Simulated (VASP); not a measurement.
The system is Tb4WO.

```
Tb W O
1.0
    -2.69208    2.69208    5.56345
     2.69208   -2.69208    5.56345
     2.69208    2.69208   -5.56345
Tb W O
4 1 1
Direct
  0.75000 0.25000 0.50000
  0.25000 0.75000 0.50000
  0.33122 0.33122 0.00000
  0.66878 0.66878 0.00000
  0.00000 0.00000 0.00000
  0.50000 0.50000 0.00000
```

The cell was generated, and may not be a known phase.

| Quantity | Value |
| --- | --- |
| Program | VASP 6.6.1 |
| Task | relaxation of cell and atoms |
| Functional | PBE |
| Potentials or basis | VASP PAW PBE potentials, release 64 (Tb_3, W_sv, O), 4f in core |
| Cutoff | 600 eV |
| k mesh | 4 × 4 × 4 |
| Occupations | gaussian, width 0.2 eV |
| Spin | no spin polarisation |

At the start: pressure 8.8 GPa; volume 26.88 Å³/atom.

Where does the relaxation end?

Over 15 steps the energy falls by 514.3 meV/atom and the volume is 32.36 Å³/atom (+20.4 %); space group I4/mmm (No. 139, to 0.1 Å) before and after.

The path:
| step | energy change (eV) | largest force (eV/Å) | pressure (GPa) | volume (Å³) |
| --- | --- | --- | --- | --- |
| 1 | 0.0000 | 2.3868 | 8.75 | 161.28 |
| 2 | -0.7924 | 1.6049 | -2.13 | 197.99 |
| 3 | -0.8482 | 1.0692 | -0.47 | 188.74 |
| 4 | -1.8038 | 0.4891 | -1.91 | 206.75 |
| 5 | -2.0659 | 1.6994 | -2.42 | 219.77 |
| 6 | -2.4393 | 2.1429 | -1.45 | 212.04 |
| 7 | -2.7455 | 3.5057 | 2.82 | 192.58 |
| 8 | -2.8441 | 2.7056 | 2.57 | 191.16 |
| 9 | -2.9305 | 1.1398 | 2.26 | 188.10 |
| 10 | -2.9870 | 0.9084 | 1.72 | 189.51 |
| 11 | -3.0778 | 0.3087 | 0.23 | 193.72 |
| 12 | -3.0836 | 0.1397 | -0.21 | 195.07 |
| 13 | -3.0836 | 0.1227 | -0.26 | 195.21 |
| 14 | -3.0843 | 0.1028 | -0.22 | 194.94 |
| 15 | -3.0858 | 0.0435 | -0.14 | 194.17 |

Final structure:
```
Tb W O
1.0
    -3.18855    3.18855    4.77450
     3.18855   -3.18855    4.77450
     3.18855    3.18855   -4.77450
Tb W O
4 1 1
Direct
  0.75000 0.25000 0.50000
  0.25000 0.75000 0.50000
  0.29218 0.29218 0.00000
  0.70782 0.70782 0.00000
  0.00000 0.00000 0.00000
  0.50000 0.50000 0.00000
```

Caveat: the volume moved by over 15 % at a fixed basis, so the end points are rough; the run has no spin polarisation; the relaxation stopped at a loose force limit of 0.08 eV/Å, so its end isn't a converged minimum.

The PBE cell relaxation behind this (6 atoms in its input) took 38 min (wall time) on one MPI rank of AMD EPYC 7R43 (Zen 3). Command: `mpirun -np 1 vasp_std > vasp.out`. The host was shared with other jobs, which can slow a run.
